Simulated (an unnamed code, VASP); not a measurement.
# BaHfH6: VASP beside the unnamed code

```
Ba Hf H
1.0
     3.40035    1.96319    2.20267
    -3.40035    1.96319    2.20267
     0.00000   -3.92638    2.20267
Ba Hf H
1 1 6
Direct
  0.50000 0.50000 0.50000
  0.00000 0.00000 0.00000
  0.74550 0.07931 0.74550
  0.07931 0.74550 0.74550
  0.25450 0.25450 0.92069
  0.92069 0.25450 0.25450
  0.25450 0.92069 0.25450
  0.74550 0.74550 0.07931
```

Change from the starting cell: species swapped into the KAsF6 type (R-3m, No. 166).

Alike in both runs: task relaxation of cell and atoms; functional PBE; k mesh 6 × 6 × 6; occupations gaussian, width 0.1 eV; no spin polarisation.

```csv
,VASP,unnamed code
version,VASP 6.6.1,unnamed code
potentials or method,"VASP PAW PBE potentials, release 64 (Ba_sv, Hf_pv, H), cutoff 600 eV","scalar-relativistic, plane waves, PAW"
valence electrons in the cell,26,42
```

The unnamed code gave:

```
gap on the k mesh at the Fermi level, each at its own relaxed structure (eV)  : 1.15
relaxed volume (Å³/atom)                                                      : 14.00
relaxed length of the cell vector where the two differ most in proportion (Å) : 4.855
```

Which values does VASP return?

gap on the k mesh at the Fermi level, each at its own relaxed structure (eV): 1.16; relaxed volume (Å³/atom): 14.26; relaxed length of the cell vector where the two differ most in proportion (Å): 4.886.

VASP's potentials hold 26 valence electrons a cell and the unnamed code's 42, so a difference there can come from the potentials and not from the codes.

Spin-orbit coupling is off throughout. Noted on VASP's run: the volume moved by over 15 %.

Cost of the runs:

|  | VASP | unnamed code |
| --- | --- | --- |
| wall time | not given | 97 s |
| run on | 1 core | 1 thread |
| processor | Intel Xeon 6975P-C (Granite Rapids) | Arm Neoverse N1 |
| launch command | `mpirun -np 1 vasp_std > vasp.out` | `dft run input.yaml --threads 1 --pin off --max-ram 2048MiB --backend cpu --events-out ev --progress --plain --runs-dir out` |

Each time is that of a single run on a shared host, so it is rough. The unnamed code's time covers its whole relaxation, of 8 steps. The unnamed code was a development build.
